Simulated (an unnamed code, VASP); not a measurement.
One calculation of K3H, two programs

```
K H
1.0
    11.24267    0.00000    0.00000
    -5.62133    9.73644    0.00000
     0.00000    0.00000    3.89725
K H
6 2
Direct
  0.77919 0.55837 0.25000
  0.22081 0.77919 0.75000
  0.44163 0.22081 0.25000
  0.22081 0.44163 0.75000
  0.77919 0.22081 0.25000
  0.55837 0.77919 0.75000
  0.33333 0.66667 0.25000
  0.66667 0.33333 0.75000
```

Alike in both runs: functional PBE; k mesh 6 × 6 × 6; occupations gaussian, width 0.1 eV; no spin polarisation.

The unnamed code relaxed the structure, and its values are those at the end. VASP's run is a single point on that final structure, the one shown.

|  | VASP | unnamed code |
| --- | --- | --- |
| version | VASP 6.6.1 | unnamed code |
| potentials or method | VASP PAW PBE potentials, release 64 (K_sv, H) | scalar-relativistic, plane waves, PAW |
| plane-wave cutoff (eV) | 520 | 420 |
| valence electrons in the cell | 56 | 56 |

```tsv
	VASP	unnamed code	unnamed code less VASP
gap on the k mesh at the Fermi level (eV)	none	none	-
pressure (GPa)	0.0	0.0	+0.01
```

A gap of «none» marks a metal or a gap that the smearing closes. With one functional, cell and mesh, what is left measures potentials, basis and numerics.

How long it took:

|  | unnamed code | VASP |
| --- | --- | --- |
| wall time | 220 s | not given |
| run on | 1 thread | 1 core |
| processor | Intel Xeon 6975P-C (Granite Rapids) | virtual AMD Turin |
| launch command | `dft run input.yaml --threads 1 --pin off --max-ram 2560MiB --backend cpu --events-out ev --progress --plain --runs-dir out` | `mpirun -np 1 vasp_std > vasp.out` |

Each run was timed once on a host shared with other jobs, which can slow it. The unnamed code's time covers its whole relaxation, of 21 steps. The unnamed code was a development build.
